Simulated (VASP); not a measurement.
# Pd (Pm-3m) in VASP: single point with PBEsol

Aim: the single point of Pd with PBEsol.

Everything below comes from runs of VASP 6.6.1. Logs are shortened: lines on timing, memory, paths and dates and some standing lists are left out, and cuts for length are marked.

## (1) The cell of the first run

Symmetry: Pm-3m, No. 221, cubic system. Conventional cell: a = 3.828 Å, b = 3.828 Å, c = 3.828 Å, α = 90.00°, β = 90.00°, γ = 90.00°. Within 5.0 Å of Pd (site symmetry m-3m) lie 6 Pd at 3.83 Å.

This isn't the form of Pd at room conditions, which is fcc.

## (2) Single point, PBEsol

INCAR reads:

```
SYSTEM = Pd
PREC = Accurate ; ENCUT = 500
EDIFF = 1E-6 ; ISMEAR = 1
SIGMA = 0.15 ; LREAL = .False.
LASPH = .True. ; NELM = 120
ALGO = Normal ; ISIF = 2
LWAVE = .False. ; LCHARG = .False.
GGA = PS ; NBANDS = 11
GGA_COMPAT = .False.
```

KPOINTS reads:

```
Automatic mesh
0
Gamma
  6 6 6
  0 0 0
```

POSCAR reads:

```
Pd
1.0
    3.8281930000      0.0000000000      0.0000000000
    0.0000000000      3.8281930000      0.0000000000
    0.0000000000      0.0000000000      3.8281930000
Pd
1
Direct
    0.0000000000      0.0000000000      0.0000000000
```

Potentials or basis: VASP PAW PBE potentials, release 64 (Pd).

Run with:

```console
$ cat potpaw_PBE.64/Pd/POTCAR > POTCAR
$ mpirun -np 1 vasp_std > vasp.out
```

OUTCAR:

```text
SYSTEM = Pd
   PREC = Accurate
   ENCUT = 500
   EDIFF = 1E-6
   ISMEAR = 1
   LREAL = .False.
   LASPH = .True.
   NELM = 120
   ISIF = 2
   GGA = PS

 ion  position               nearest neighbor table
   1  0.000  0.000  0.000-

  LATTYP: Found a simple cubic cell.
 ALAT       =     3.8281930000

  Lattice vectors:

 A1 = (   3.8281930000,   0.0000000000,   0.0000000000)
 A2 = (   0.0000000000,   3.8281930000,   0.0000000000)
 A3 = (   0.0000000000,   0.0000000000,   3.8281930000)

Analysis of symmetry for initial positions (statically):
=====================================================================
 Subroutine PRICEL returns:
 Original cell was already a primitive cell.

 Routine SETGRP: Setting up the symmetry group for a
 simple cubic supercell.

 Subroutine GETGRP returns: Found 48 space group operations
 (whereof 48 operations were pure point group operations)
 out of a pool of 48 trial point group operations.

The static configuration has the point symmetry O_h .

Analysis of symmetry for dynamics (positions and initial velocities):
=====================================================================
 Subroutine PRICEL returns:
 Original cell was already a primitive cell.

 Routine SETGRP: Setting up the symmetry group for a
 simple cubic supercell.

 Subroutine GETGRP returns: Found 48 space group operations
 (whereof 48 operations were pure point group operations)
 out of a pool of 48 trial point group operations.

The dynamic configuration has the point symmetry O_h .

 Subroutine INISYM returns: Found 48 space group operations
 (whereof 48 operations are pure point group operations),
 and found     1 'primitive' translations

----------------------------------------------------------------------------------------

                                     Primitive cell

  volume of cell :      56.1024

  direct lattice vectors                    reciprocal lattice vectors
     3.828193000  0.000000000  0.000000000     0.261219850  0.000000000  0.000000000
     0.000000000  3.828193000  0.000000000     0.000000000  0.261219850  0.000000000
     0.000000000  0.000000000  3.828193000     0.000000000  0.000000000  0.261219850

  length of vectors
     3.828193000  3.828193000  3.828193000     0.261219850  0.261219850  0.261219850

  position of ions in fractional coordinates (direct lattice)
     0.000000000  0.000000000  0.000000000

  ion indices of the primitive-cell ions
   primitive index   ion index
                 1           1

----------------------------------------------------------------------------------------

 KPOINTS: Automatic mesh

Automatic generation of k-mesh.
 Grid dimensions read from file:
 generate k-points for:    6    6    6

 Generating k-lattice:

  Cartesian coordinates                     Fractional coordinates (reciprocal lattice)
     0.043536642  0.000000000  0.000000000     0.166666667  0.000000000  0.000000000
     0.000000000  0.043536642  0.000000000     0.000000000  0.166666667  0.000000000
     0.000000000  0.000000000  0.043536642     0.000000000  0.000000000  0.166666667

  Length of vectors
     0.043536642  0.043536642  0.043536642

  Shift w.r.t. Gamma in fractional coordinates (k-lattice)
     0.000000000  0.000000000  0.000000000

 Subroutine IBZKPT returns following result:
 ===========================================

 Found     20 irreducible k-points:

 Following reciprocal coordinates:
            Coordinates               Weight
  0.000000  0.000000  0.000000      1.000000
  0.166667  0.000000  0.000000      6.000000
  0.333333  0.000000  0.000000      6.000000
  0.500000  0.000000  0.000000      3.000000
  0.166667  0.166667  0.000000     12.000000
  0.333333  0.166667  0.000000     24.000000
[... 12 lines left out ...]
  0.500000  0.500000  0.333333      6.000000
  0.500000  0.500000  0.500000      1.000000
   k-points           NKPTS =     20   k-points in BZ     NKDIM =     20   number of bands    NBANDS=     11
   number of dos      NEDOS =    301   number of ions     NIONS =      1
   total plane-waves  NPLWV =  21952
   dimension x,y,z NGX =    28 NGY =   28 NGZ =   28
   dimension x,y,z NGXF=    56 NGYF=   56 NGZF=   56
   ions per type =               1
   NGX,Y,Z   is equivalent  to a cutoff of  12.16, 12.16, 12.16 a.u.
   NGXF,Y,Z  is equivalent  to a cutoff of  24.32, 24.32, 24.32 a.u.
 SYSTEM =  Pd
   PREC   = accura    normal or accurate (medium, high low for compatibility)
   ISTART =      0    job   : 0-new  1-cont  2-samecut
   ICHARG =      2    charge: 1-file 2-atom 10-const
   ISPIN  =      1    spin polarized calculation?
   LNONCOLLINEAR =      F non collinear calculations
   LSORBIT =      F    spin-orbit coupling
   LASPH  =      T    aspherical Exc in radial PAW
   ENCUT  =  500.0 eV  36.75 Ry    6.06 a.u.   6.98  6.98  6.98*2*pi/ulx,y,z
   NELM   =    120;   NELMIN=  2; NELMDL= -5     # of ELM steps
   EDIFF  = 0.1E-05   stopping-criterion for ELM
   LREAL  =      F    real-space projection
   EDIFFG = 0.1E-04   stopping-criterion for IOM
   NSW    =      0    number of steps for IOM
   IBRION =     -1    ionic relax: 0-MD 1-quasi-New 2-CG
   NFREE  =      0    steps in history (QN), initial steepest desc. (CG)
   ISIF   =      2    stress and relaxation
   ISYM   =      2    0-nonsym 1-usesym 2-fastsym
   POTIM  = 0.5000    time-step for ionic-motion
   TEBEG  =    0.0;   TEEND  =   0.0 temperature during run
   PSTRESS=    0.0 pullay stress
   NELECT =      10.0000    total number of electrons
   NUPDOWN=      -1.0000    fix difference up-down
   EMIN   =  10.00;   EMAX   =-10.00  energy-range for DOS
   EFERMI =   0.00;   METHOD = LEGACY
   ISMEAR =     1;   SIGMA  =   0.15  broadening in eV -4-tet -1-fermi 0-gaus
   EFERMI_NEDOS =   21; number of points for ismear=-14 and -15
   IALGO  =     38    algorithm
   IMIX   =      4    mixing-type and parameters
     AMIX     =   0.40;   BMIX     =  1.00
     AMIX_MAG =   1.60;   BMIX_MAG =  1.00
  volume/ion in A,a.u.               =      56.10       378.60
  Fermi-wavevector in a.u.,A,eV,Ry     =   0.921328  1.741058 11.549245  0.848846
  Thomas-Fermi vector in A             =   2.046732
   LORBIT       =      0    0 simple, 1 ext, 2 COOP (PROOUT), +10 PAW based schemes
   GGA     = PS    functional components
   LHFCALC =     F    Hartree Fock is set to
   AEXX    =    0.0000 exact exchange contribution
   IVDW    =     0    specifies the selected vdW correction
   LEPSILON=     F    determine dielectric tensor
   LRPA    =     F    only Hartree local field effects (RPA)
 non-spin polarized calculation
 Methfessel and Paxton  Order N= 1 SIGMA  =   0.15
  energy-cutoff  :      500.00
  volume of cell :       56.10
 maximum number of plane-waves:      1452
 NGX is ok and might be reduce to    28
   NGX = 13   NGY = 13   NGZ = 13

 number of electron      10.0000009 magnetization

 Free energy of the ion-electron system (eV)
  ---------------------------------------------------
  ext. energy  EPLUGINS =         0.00000000
  ---------------------------------------------------
  free energy    TOTEN  =        -2.36038140 eV

  energy without entropy =       -2.37384465  energy(sigma->0) =       -2.36486915

 E-fermi :  -1.4000     XC(G=0):  -6.5298

 val. band max:       -1.4177737743   @ k =   0.5000   0.3333   0.3333
 cond. band min:      -1.3160040140   @ k =   0.5000   0.5000   0.0000
 fundamental gap:      0.1017697604
 Fermi energy:        -1.4000003198

 k-point     1 :       0.0000    0.0000    0.0000
  band No.  band energies     occupation
      1      -2.7292      2.00000
      2      -2.1681      2.00000
      3      -2.1681      2.00000
      4      -1.4535      1.56317
      5      -1.4535      1.56317
      6      -1.4535      1.56317
      7       7.6998      0.00000
      8       7.6998      0.00000
      9       7.6998      0.00000
     10       9.6589      0.00000
     11      10.4150      0.00000

 k-point     2 :       0.1667    0.0000    0.0000
  band No.  band energies     occupation
      1      -2.4717      2.00000
      2      -2.1523      2.00000
      3      -2.0375      2.00000
      4      -1.5061      1.92490
      5      -1.5061      1.92490
      6      -1.4490      1.52197
      7       5.4179      0.00000
      8       8.0412      0.00000
      9       8.0412      0.00000
     10      10.0779      0.00000
     11      10.5694      0.00000

 k-point     3 :       0.3333    0.0000    0.0000
  band No.  band energies     occupation
      1      -2.1835      2.00000
      2      -2.1205      2.00000
      3      -1.6074      2.06475
      4      -1.6074      2.06475
      5      -1.4401      1.43517
      6      -1.2333     -0.06630
      7       2.7460      0.00000
      8       8.9140      0.00000
      9       8.9140      0.00000
     10      10.6277      0.00000
     11      11.0298      0.00000

 k-point     4 :       0.5000    0.0000    0.0000
  band No.  band energies     occupation
      1      -2.1119      2.00000
      2      -2.1044      2.00000
      3      -1.6563      2.03634
      4      -1.6563      2.03634
      5      -1.4356      1.38977
      6      -0.0261     -0.00000
      7       0.9454     -0.00000
      8       9.5746      0.00000
      9       9.5746      0.00000
     10      11.2078      0.00000
     11      11.5047      0.00000
[... 183 lines left out ...]
 k-point    18 :       0.5000    0.3333    0.3333
  band No.  band energies     occupation
      1      -1.9323      2.00001
      2      -1.8866      2.00004
      3      -1.8201      2.00055
      4      -1.5551      2.05660
      5      -1.4178      1.19900
      6       1.7598      0.00000
      7       3.3200      0.00000
      8       5.4242      0.00000
      9       6.2005      0.00000
     10       7.3966      0.00000
     11       8.5069      0.00000

 k-point    19 :       0.5000    0.5000    0.3333
  band No.  band energies     occupation
      1      -1.9888      2.00000
      2      -1.8865      2.00004
      3      -1.8865      2.00004
      4      -1.4880      1.82802
      5      -1.3072      0.14331
      6       2.7953      0.00000
      7       3.9477      0.00000
      8       3.9477      0.00000
      9       6.5986      0.00000
     10       6.6966      0.00000
     11       9.1253      0.00000

 k-point    20 :       0.5000    0.5000    0.5000
  band No.  band energies     occupation
      1      -1.9633      2.00000
      2      -1.9633      2.00000
      3      -1.9633      2.00000
      4      -1.3042      0.12680
      5      -1.3042      0.12680
      6       4.0439      0.00000
      7       4.5330      0.00000
      8       4.5330      0.00000
      9       4.5330      0.00000
     10       7.6500      0.00000
     11       8.1050      0.00000

------------------------ aborting loop because EDIFF is reached ----------------------------------------

  FORCE on cell =-STRESS in cart. coord.  units (eV):
  Direction    XX          YY          ZZ          XY          YZ          ZX
  --------------------------------------------------------------------------------------
  -------------------------------------------------------------------------------------
  Total       -1.8339636     -1.8339636     -1.8339636     -0.0000000     -0.0000000      0.0000000
  in kB      -52.3744908    -52.3744908    -52.3744908     -0.0000000     -0.0000000      0.0000000
  external PRESSURE =     -52.3744908 kB  Pullay stress =       0.0000000 kB

 VOLUME and BASIS-vectors are now :
 -----------------------------------------------------------------------------
  energy-cutoff  :      500.00
  volume of cell :       56.10
      direct lattice vectors                 reciprocal lattice vectors
     3.828193000  0.000000000  0.000000000     0.261219850  0.000000000  0.000000000
     0.000000000  3.828193000  0.000000000     0.000000000  0.261219850  0.000000000
     0.000000000  0.000000000  3.828193000     0.000000000  0.000000000  0.261219850

 POSITION                                       TOTAL-FORCE (eV/Angst)
 -----------------------------------------------------------------------------------
      0.00000      0.00000      0.00000         0.000000      0.000000      0.000000
 -----------------------------------------------------------------------------------
    total drift:                               -0.000000     -0.000000     -0.000000

  FREE ENERGIE OF THE ION-ELECTRON SYSTEM (eV)
  ---------------------------------------------------
  free  energy   TOTEN  =        -2.3603813985 eV

  energy  without entropy=       -2.3738446548  energy(sigma->0) =       -2.36486915
```

It took 11 s on 1 thread of Intel Xeon Platinum 8375C at 2.90GHz (Ice Lake), shared host; peak memory 0.15 GiB.

Results:

```
Free energy            : -2.3604 eV
Pressure               : -5.2 GPa
Band gap on the k mesh : zero (bands 5 and 6 overlap by 0.19 eV)
```

Caveat: the cell stands under tension; the PAW data sets were made with another functional, which shifts forces and pressure a little.
